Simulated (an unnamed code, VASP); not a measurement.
## One calculation of PtS2, two programs

```
CELL_PARAMETERS angstrom
3.63600 0.00000 0.00000
-1.81800 3.14887 0.00000
0.00000 0.00000 30.82549
ATOMIC_POSITIONS crystal
S 0.66667 0.33333 0.46041
S 0.33333 0.66667 0.53959
Pt 0.00000 0.00000 0.50000
```

Alike in both runs: task single point; functional PBE; dispersion D3(BJ); k mesh 9 × 9 × 1; occupations gaussian, width 0.02 eV; no spin polarisation.

```csv
,VASP,unnamed code
version,VASP 6.6.1,unnamed code
potentials or method,"VASP PAW PBE potentials, release 64 (S, Pt)","scalar-relativistic, plane waves, PAW"
plane-wave cutoff (eV),520,420
valence electrons in the cell,22,30
```

```tsv
	VASP	unnamed code	unnamed code less VASP
gap on the k mesh at the Fermi level (eV)	1.75	1.75	-0.002
least direct gap on the mesh (eV)	1.78	1.78	-0.002
rms of the force components (eV/Å)	0.186	0.170	-0.0158
```

VASP's potentials hold 22 valence electrons a cell and the unnamed code's 30, so a difference there can come from the potentials and not from the codes.

Neither program's run includes spin-orbit coupling.

Time and hardware:

|  | VASP | unnamed code |
| --- | --- | --- |
| wall time | not given | 5.7 s |
| run on | 1 core | 1 thread |
| processor | Intel Xeon Platinum 8559C (Emerald Rapids) | Arm Neoverse V1 |
| launch command | `mpirun -np 1 vasp_std > vasp.out` | `dft run input.yaml --threads 1 --pin off --max-ram 3072MiB --backend cpu --events-out ev --progress --plain --runs-dir out` |

Each run was timed once on a shared host, so it is rough. A time includes anything else that the run computed. The unnamed code was a development build. These times show the scale of the cost.
